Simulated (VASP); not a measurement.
**CdSe: relaxation of cell and atoms with LDA**

Crystal: CdSe.

```
Cd Se
1.0
     4.34609    0.00000    0.00000
    -2.17304    3.76382    0.00000
     0.00000    0.00000    7.08984
Cd Se
2 2
Cartesian
  2.1730 1.2546 3.5446
  0.0000 2.5092 7.0895
  2.1730 1.2546 6.2100
  0.0000 2.5092 2.6651
```

```yaml
Program: VASP 6.6.1
Task: relaxation of cell and atoms
Functional: LDA
Potentials_or_basis: VASP PAW LDA potentials, release 64 (Cd, Se)
Cutoff: 600 eV
k_mesh: 9 × 9 × 6
Occupations: gaussian, width 0.02 eV
Spin: no spin polarisation
Dipole_correction: no
Further_INCAR_settings: ALGO = Normal; EDIFF = 1e-06; IBRION = 2; EDIFFG = -0.002; NSW = 100; ISIF = 3
```

| Item | Value |
| --- | --- |
| Relaxed volume | 27.32 Å³/atom |
| Relaxed cell | a = 4.259 Å, b = 4.259 Å, c = 6.958 Å, α = 90.00°, β = 90.00°, γ = 120.00° |
| Space group after relaxing (to 0.1 Å) | P6_3mc (No. 186) |
| Energy gained by relaxing | 16.4 meV/atom |
| Ionic steps | 28 |
| Pressure after relaxing | 0.0 GPa |
| Band gap on the k mesh | 0.48 eV |

Step by step:
| step | energy change (eV) | largest force (eV/Å) | pressure (GPa) | volume (Å³) |
| --- | --- | --- | --- | --- |
| 1 | 0.0000 | 0.0013 | -2.98 | 115.97 |
| 2 | -0.0579 | 0.0123 | 1.20 | 107.15 |
| 3 | -0.0657 | 0.0089 | 0.01 | 109.29 |
| 4 | -0.0657 | 0.0088 | -0.06 | 109.42 |
| 5 | -0.0657 | 0.0060 | -0.07 | 109.41 |
| 6 | -0.0657 | 0.0031 | -0.06 | 109.40 |
| 7 | -0.0658 | 0.0016 | -0.03 | 109.36 |
| 8 | -0.0658 | 0.0005 | 0.00 | 109.29 |
| 9 | -0.0658 | 0.0008 | 0.00 | 109.28 |
| 10 | -0.0658 | 0.0014 | 0.01 | 109.27 |
| 11 | -0.0658 | 0.0026 | 0.01 | 109.23 |
| 12 | -0.0658 | 0.0018 | 0.03 | 109.25 |
| 13 | -0.0658 | 0.0014 | 0.01 | 109.26 |
| 14 | -0.0658 | 0.0011 | 0.01 | 109.28 |
| 15 | -0.0658 | 0.0014 | 0.00 | 109.32 |
| 16 | -0.0658 | 0.0012 | -0.07 | 109.41 |
| 17 | -0.0658 | 0.0014 | -0.02 | 109.33 |
| 18 | -0.0658 | 0.0017 | -0.04 | 109.32 |
| 19 | -0.0658 | 0.0019 | -0.02 | 109.32 |
| 20 | -0.0658 | 0.0011 | -0.02 | 109.31 |
| 21 | -0.0658 | 0.0012 | -0.01 | 109.27 |
| 22 | -0.0658 | 0.0011 | 0.05 | 109.19 |
| 23 | -0.0658 | 0.0013 | 0.02 | 109.25 |
| 24 | -0.0658 | 0.0014 | 0.02 | 109.26 |
| 25 | -0.0658 | 0.0016 | 0.02 | 109.26 |
| 26 | -0.0658 | 0.0015 | 0.02 | 109.27 |
| 27 | -0.0658 | 0.0009 | 0.01 | 109.28 |
| 28 | -0.0658 | 0.0008 | 0.00 | 109.30 |

Final structure:
```yaml
crystal:
  lattice:
    - [4.25891, 0.00000, 0.00000]
    - [-2.12946, 3.68832, 0.00000]
    - [0.00000, 0.00000, 6.95802]
  atoms:
    - { symbol: Cd, position: [0.66667, 0.33333, 0.50022] }
    - { symbol: Cd, position: [0.33333, 0.66667, 0.00022] }
    - { symbol: Se, position: [0.66667, 0.33333, 0.87564] }
    - { symbol: Se, position: [0.33333, 0.66667, 0.37564] }
```

Levels at points of the mesh, in eV from the valence-band top:
```csv
k point,band 14,band 15,band 16,band 17,band 18,band 19,band 20,band 21,band 22
"(0.00, 0.00, 0.00)",-0.82,-0.82,-0.06,0.00,0.00,0.48,2.04,5.72,5.72
"(0.00, 0.00, 0.50)",-2.83,-0.43,-0.43,-0.43,-0.43,2.24,2.24,5.72,5.72
```

Run time: 22 min on 1 thread of Intel(R) Xeon(R) Platinum 8259CL CPU @ 2.50GHz (Skylake/Cascade Lake) (shared host), peak memory 0.33 GiB.

Caveat: semilocal functionals underestimate gaps, and a narrow one can read as zero.
